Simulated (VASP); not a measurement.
## Tl2Cl: single point with PBE

The system is Tl2Cl.

```xyz
6
Lattice="0.0000 4.3935 4.3935 4.3935 0.0000 4.3935 4.3935 4.3935 0.0000" Properties=species:S:1:pos:R:3 pbc="T T T"
Tl    5.4919    5.4919    5.4919
Tl    5.4919    3.2952    3.2952
Tl    3.2952    3.2952    5.4919
Tl    3.2952    5.4919    3.2952
Cl    0.0000    0.0000    0.0000
Cl    2.1968    2.1968    2.1968
```

```
Program                : VASP 6.6.1
Task                   : single point
Functional             : PBE
Potentials or basis    : VASP PAW PBE potentials, release 64 (Tl_d, Cl)
Cutoff                 : 500 eV
k mesh                 : 4 × 4 × 4
Occupations            : gaussian, width 0.1 eV
Spin                   : no spin polarisation
Dipole correction      : no
Further INCAR settings : ALGO = Normal; EDIFF = 1e-06; NBANDS = 42
```

```
Pressure               : 4.4 GPa
Band gap on the k mesh : zero (bands 33 and 34 overlap by 1.29 eV)
```

Levels at points of the mesh, in eV from the Fermi level:
```
           k point  band 29  band 30  band 31  band 32  band 33  band 34  band 35  band 36  band 37  band 38
(0.00, 0.00, 0.00)    -3.09    -3.09    -2.80    -2.80    -2.80     0.65     0.65     0.65     0.92     0.92
(0.50, 0.00, 0.00)    -2.78    -2.49    -2.24    -2.24    -0.94     1.10     1.10     3.74     3.75     3.75
(0.50, 0.50, 0.00)    -2.38    -2.38    -2.19    -2.19    -0.04    -0.04     3.50     3.50     3.72     3.72
```

Wall time 65 s on 1 thread of Intel Xeon 8481C (shared host), peak memory 0.32 GiB.

Caveat: the cell stands under pressure; spin-orbit coupling is left out, which moves the levels of the heavy elements.
